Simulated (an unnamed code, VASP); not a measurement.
## ZnSe: VASP beside the unnamed code

File INCAR:

```
SYSTEM = ZnSe
ALGO = Normal
DIPOL = 0.5 0.5 0.371
EDIFF = 1E-6
ENCUT = 400
GGA = PE
GGA_COMPAT = .FALSE.
IDIPOL = 3
ISIF = 2
ISMEAR = 0
IVDW = 12
LASPH = .TRUE.
LCHARG = .TRUE.
LDIPOL = .TRUE.
LELF = .TRUE.
LREAL = .FALSE.
LVACPOTAV = .TRUE.
LVHAR = .TRUE.
LWAVE = .FALSE.
NBANDS = 26
NELM = 120
NELMDL = -8
PREC = Accurate
SIGMA = 0.05
```

The input KPOINTS:

```
k-points
0
G
  9 9 1
  0 0 0
```

The input POSCAR:

```
ZnSe
1.0
    4.0653987105      0.0000000000      0.0000000000
   -2.0326993553      3.5207385598      0.0000000000
    0.0000000000      0.0000000000     18.0124956059
Zn Se
2 2
Direct
    0.3333333333      0.6666666667      0.2640526836
    1.3333333333     -0.3333333333      0.4931296473
    0.6666666667      0.3333333333      0.2498265703
    1.0000000000      0.0000000000      0.4789035341
```

Input for the unnamed code:

```yaml
crystal:
  lattice:
    - [4.0653987105, 0.0, 0.0]
    - [-2.0326993553, 3.5207385598, 0.0]
    - [0.0, 0.0, 18.0124956059]
  atoms:
    - { symbol: Zn, position: [0.3333333333, 0.6666666667, 0.2640526836] }
    - { symbol: Se, position: [0.6666666667, 0.3333333333, 0.2498265703] }
    - { symbol: Zn, position: [1.3333333333, -0.3333333333, 0.4931296473] }
    - { symbol: Se, position: [1.0, 0.0, 0.4789035341] }
basis:
  ecutwfc: 420
kpoints:
  mp_grid: { grid: [9, 9, 1] }
hamiltonian:
  xc: pbe
  pseudopotentials: { kind: paw, paw: { folder: soft_1 } }
  dispersion: d3bj
scf:
  occupations: { method: gaussian, width: 0.05 }
output:
  forces: true
  eigenvalues: true
efield:
  axis: 3
  dipole_correction: true
  ramp_width: 0.04
```

Alike in both runs: task single point; functional PBE; dispersion D3(BJ); k mesh 9 × 9 × 1; occupations gaussian, width 0.05 eV; no spin polarisation.

```csv
,VASP,unnamed code
version,VASP 6.6.1,unnamed code
potentials or method,"VASP PAW PBE potentials, release 64 (Zn, Se), cutoff 400 eV","scalar-relativistic, plane waves, PAW"
valence electrons in the cell,36,56
```

The unnamed code gave:

| Quantity | Value |
| --- | --- |
| gap on the k mesh at the Fermi level (eV) | 1.31 |
| least direct gap on the mesh (eV) | 1.31 |
| rms of the force components (eV/Å) | 0.031 |

Task: Estimate VASP's values.

Result: gap on the k mesh at the Fermi level (eV): 1.31; least direct gap on the mesh (eV): 1.31; rms of the force components (eV/Å): 0.032.

VASP's potentials hold 36 valence electrons a cell and the unnamed code's 56, so a difference there can come from the potentials and not from the codes.

Cost of the runs:

|  | VASP | unnamed code |
| --- | --- | --- |
| wall time | not given | 12 s |
| run on | 1 core | 1 thread |
| processor | Intel Xeon Platinum 8559C (Emerald Rapids) | Arm Neoverse V2 |
| launch command | `mpirun -np 1 vasp_std > vasp.out` | `dft run input.yaml --threads 1 --pin off --max-ram 3072MiB --backend cpu --events-out ev --progress --plain --runs-dir out` |

Each time is that of a single run on a host shared with other jobs, which can slow it. A run may also have computed things that aren't shown. The unnamed code was a development build.
